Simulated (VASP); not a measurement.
# Tl (a cell with a defect) in VASP: single point with LDA

Aim: the single point of Tl (a cell with a defect) with LDA.

All numbers are computed with VASP 6.6.1; they aren't measurements. Logs are shortened: lines on timing, memory, paths and dates and some standing lists are left out, and cuts for length are marked.

## Step 1: The cell of the first run

The cell holds a defect, 13 atoms: a = 6.920 Å, b = 10.380 Å, c = 5.533 Å, α = 90.00°, β = 90.00°, γ = 120.00°.

## Step 2: Single point, LDA

Contents of INCAR:

```
SYSTEM = Tl
  ALGO = Normal
  EDIFF = 1E-6
  ENCUT = 520
  ISIF = 2
  ISMEAR = -1
  LASPH = .TRUE.
  LCHARG = .TRUE.
  LELF = .TRUE.
  LREAL = .FALSE.
  LVHAR = .TRUE.
  LWAVE = .FALSE.
  NBANDS = 96
  NELM = 60
  PREC = Accurate
  SIGMA = 0.15
```

Contents of KPOINTS:

```
k-points
0
G
  3 2 3
  0 0 0
```

Contents of POSCAR:

```
Tl
1.0
    6.9200000000      0.0000000000      0.0000000000
   -5.1900000000      8.9893440000      0.0000000000
    0.0000000000      0.0000000000      5.5325400000
Tl
13
Direct
   -0.0012975656     -0.0296574478     -0.0032861940
    0.0434368004      0.1722369285      0.5416627806
    0.0232681446      0.3244448093      0.0499029379
    0.1879006864      0.6036708574      0.4781677132
   -0.0187315016      0.6334859362     -0.0140299031
    0.3381730732      1.0407184328      0.4641470283
    0.5156599986     -0.0129612350     -0.0336006608
    0.7631510005      0.3219853418      0.5731913371
    0.4829823194      0.3014313391      0.0422766035
    0.4739699531      0.4637316138      0.5304109866
    0.5087558626      0.6552663910     -0.0015672729
    0.6171448389      0.8881150838      0.4670742552
    0.9065167975      0.7529967704      0.4915803591
```

Potentials or basis: VASP PAW LDA potentials, release 64 (Tl_d).

Command:

```
$ cat potpaw_LDA.64/Tl_d/POTCAR > POTCAR
$ mpirun -np 1 vasp_std > vasp.out
```

OUTCAR:

```text
SYSTEM = Tl
   EDIFF = 1E-6
   ENCUT = 520
   ISIF = 2
   ISMEAR = -1
   LASPH = .TRUE.
   LREAL = .FALSE.
   NELM = 60
   PREC = Accurate

 ion  position               nearest neighbor table
   1  0.999  0.970  0.997-   2 3.19   6 3.32  11 3.33  13 3.40   9 3.40   7 3.44   5 3.44  13 3.44
                            12 3.50   7 3.50   2 3.60   3 3.61   6 3.61  12 3.75
   2  0.043  0.172  0.542-  12 2.98   6 3.00  10 3.00   8 3.04   3 3.18   1 3.19   3 3.26   1 3.60
                             9 3.82   9 3.83   7 3.94  13 3.97   4 4.09
   3  0.023  0.324  0.050-   2 3.18   8 3.19   2 3.26   9 3.31   5 3.38   8 3.40  11 3.41   4 3.47
                             7 3.54   1 3.61   9 3.63  10 3.79  10 3.95   4 4.05
   4  0.188  0.604  0.478-  12 2.96   8 2.98  10 3.00  13 3.04   5 3.16   5 3.24  11 3.33   3 3.47
                            11 3.51   3 4.05   2 4.09   6 4.12
   5  0.981  0.633  0.986-  13 3.15   4 3.16  13 3.21   4 3.24   3 3.38  11 3.39   1 3.44   9 3.46
                            11 3.54   8 3.61   7 3.69  10 3.95
   6  0.338  0.041  0.464-  13 2.99   8 2.99   2 3.00  12 3.05   7 3.18   7 3.20   1 3.32   9 3.33
                             1 3.61   9 3.98  10 4.02   4 4.12
   7  0.516  0.987  0.966-  12 3.15  12 3.15   6 3.18   6 3.20   9 3.41  11 3.42   1 3.44   1 3.50
                             3 3.54   5 3.69   8 3.71   2 3.94
   8  0.763  0.322  0.573-   4 2.98   6 2.99  10 3.03   2 3.04   9 3.18   3 3.19   3 3.40   9 3.47
                             5 3.61   7 3.71  13 4.09  12 4.13
   9  0.483  0.301  0.042-   8 3.18  10 3.20   3 3.31  10 3.31   6 3.33   1 3.40   7 3.41   5 3.46
                             8 3.47  11 3.60   3 3.63   2 3.82   2 3.83   6 3.98
  10  0.474  0.464  0.530-   4 3.00   2 3.00  13 3.01   8 3.03  11 3.20   9 3.20   9 3.31  11 3.49
                             3 3.79   3 3.95   5 3.95  12 4.02   6 4.02
  11  0.509  0.655  0.998-  10 3.20   4 3.33   1 3.33  12 3.36   5 3.39   3 3.41   7 3.42  10 3.49
                             4 3.51   5 3.54   9 3.60  12 3.64  13 3.64  13 3.70
  12  0.617  0.888  0.467-   4 2.96  13 2.97   2 2.98   6 3.05   7 3.15   7 3.15  11 3.36   1 3.50
                            11 3.64   1 3.75  10 4.02   8 4.13
  13  0.907  0.753  0.492-  12 2.97   6 2.99  10 3.01   4 3.04   5 3.15   5 3.21   1 3.40   1 3.44
                            11 3.64  11 3.70   2 3.97   8 4.09

  LATTYP: Found a simple monoclinic cell.
 ALAT       =     6.9200000000
 B/A-ratio  =     0.7995000000
 C/A-ratio  =     1.3228756993
 COS(beta)  =    -0.1889822302

  Lattice vectors:

 A1 = (   6.9200000000,   0.0000000000,   0.0000000000)
 A2 = (   0.0000000000,   0.0000000000,   5.5325400000)
 A3 = (  -1.7300000000,  -8.9893440000,   0.0000000000)

Analysis of symmetry for initial positions (statically):
=====================================================================
 Subroutine PRICEL returns:
 Original cell was already a primitive cell.

 Routine SETGRP: Setting up the symmetry group for a
 simple monoclinic supercell.

 Subroutine GETGRP returns: Found  1 space group operations
 (whereof  1 operations were pure point group operations)
 out of a pool of  4 trial point group operations.

[... 164 lines left out ...]
   LORBIT       =      0    0 simple, 1 ext, 2 COOP (PROOUT), +10 PAW based schemes
   GGA     = CA    functional components
   LHFCALC =     F    Hartree Fock is set to
   AEXX    =    0.0000 exact exchange contribution
   IVDW    =     0    specifies the selected vdW correction
   LEPSILON=     F    determine dielectric tensor
   LRPA    =     F    only Hartree local field effects (RPA)
 non-spin polarized calculation
  energy-cutoff  :      520.00
  volume of cell :      344.16
 maximum number of plane-waves:      9300
 NGX is ok and might be reduce to    54

 number of electron     169.0000003 magnetization

 Free energy of the ion-electron system (eV)
  ---------------------------------------------------
  ext. energy  EPLUGINS =         0.00000000
  ---------------------------------------------------
  free energy    TOTEN  =       -37.27633620 eV

  energy without entropy =      -36.90389590  energy(sigma->0) =      -37.09011605

 E-fermi :   7.3059     XC(G=0): -10.8619

 val. band max:        7.2486354491   @ k =   0.3333   0.5000   0.0000
 cond. band min:       7.3378552438   @ k =   0.3333   0.0000   0.0000
 fundamental gap:      0.0892197946
 Fermi energy:         7.3058752892

 k-point     1 :       0.0000    0.0000    0.0000
  band No.  band energies     occupation
      1      -5.4600      2.00000
      2      -5.1123      2.00000
      3      -5.0294      2.00000
      4      -5.0223      2.00000
      5      -4.9920      2.00000
      6      -4.9530      2.00000
[... 979 lines left out ...]
     95      10.3466      0.00000
     96      10.5290      0.00000

------------------------ aborting loop because EDIFF is reached ----------------------------------------

  FORCE on cell =-STRESS in cart. coord.  units (eV):
  Direction    XX          YY          ZZ          XY          YZ          ZX
  --------------------------------------------------------------------------------------
  -------------------------------------------------------------------------------------
  Total        9.6665839      7.3131852      2.6493166     -1.6466003     -0.0605366      0.0624185
  in kB       45.0012887     34.0454042     12.3334843     -7.6654934     -0.2818186      0.2905799
  external PRESSURE =      30.4600591 kB  Pullay stress =       0.0000000 kB

 VOLUME and BASIS-vectors are now :
 -----------------------------------------------------------------------------
  energy-cutoff  :      520.00
  volume of cell :      344.16
      direct lattice vectors                 reciprocal lattice vectors
     6.920000000  0.000000000  0.000000000     0.144508671  0.083432117  0.000000000
    -5.190000000  8.989344000  0.000000000     0.000000000  0.111242823  0.000000000
     0.000000000  0.000000000  5.532540000     0.000000000  0.000000000  0.180748806

 POSITION                                       TOTAL-FORCE (eV/Angst)
 -----------------------------------------------------------------------------------
      1.87494      8.72274      5.51436        -0.007188      0.000075      0.012948
     -0.59333      1.54830      2.99677         0.011610      0.008513      0.028770
     -1.52285      2.91655      0.27609        -0.011267      0.009249      0.021961
     -1.83278      5.42660      2.64548         0.002556     -0.005788      0.022871
      3.50259      5.69462      5.45492        -0.001065      0.009077      0.007846
      2.12883      0.36603      2.56791         0.000090     -0.010129     -0.008214
     -1.55436      8.87283      5.34664        -0.005145     -0.000792     -0.014375
      3.60990      2.89444      3.17120         0.005678     -0.022006      0.006486
      1.77781      2.70967      0.23390        -0.006513      0.003769     -0.015730
      0.87310      4.16864      2.93452         0.019588      0.004445     -0.026239
      0.11976      5.89042      5.52387        -0.014224     -0.004810     -0.012496
     -0.33867      7.98357      2.58411         0.000448      0.008266     -0.025829
      2.36504      6.76895      2.71969         0.005432      0.000131      0.002001
 -----------------------------------------------------------------------------------
    total drift:                               -0.000189     -0.000246     -0.000279

  FREE ENERGIE OF THE ION-ELECTRON SYSTEM (eV)
  ---------------------------------------------------
  free  energy   TOTEN  =       -37.2763361967 eV

  energy  without entropy=      -36.9038958995  energy(sigma->0) =      -37.09011605
```

Wall time 6.7 min (1 thread of Intel Xeon 8481C, shared host); peak memory 0.45 GiB.

What came out:

| Quantity | Value |
| --- | --- |
| Free energy | -37.2763 eV |
| Pressure | 3.0 GPa |
| Largest force | 0.033 eV/Å |
| Band gap on the k mesh | zero (an odd number of electrons rules out a gap without spin polarisation) |

Forces on the atoms (eV/Å):
```
Tl  -0.007  0.000  0.013
Tl   0.012  0.009  0.029
Tl  -0.011  0.009  0.022
Tl   0.003 -0.006  0.023
Tl  -0.001  0.009  0.008
Tl   0.000 -0.010 -0.008
Tl  -0.005 -0.001 -0.014
Tl   0.006 -0.022  0.006
Tl  -0.007  0.004 -0.016
Tl   0.020  0.004 -0.026
Tl  -0.014 -0.005 -0.012
Tl   0.000  0.008 -0.026
Tl   0.005  0.000  0.002
```

Levels at points of the mesh, in eV from the Fermi level:
| k point | band 82 | band 83 | band 84 | band 85 | band 86 | band 87 | band 88 | band 89 |
| --- | --- | --- | --- | --- | --- | --- | --- | --- |
| (0.00, 0.00, 0.00) | -1.14 | -1.05 | -0.97 | -0.61 | 0.04 | 0.51 | 0.54 | 0.54 |
| (0.00, 0.50, 0.00) | -1.15 | -0.92 | -0.22 | -0.08 | 0.15 | 0.47 | 0.73 | 0.80 |

Caveat: the k points lie up to 0.38 Å⁻¹ apart, too coarse for converged energies and pressures of a metal; spin-orbit coupling is left out, which moves the levels of the heavy elements.

The gap in the log of VASP goes by the Fermi energy; the results here count the filled bands.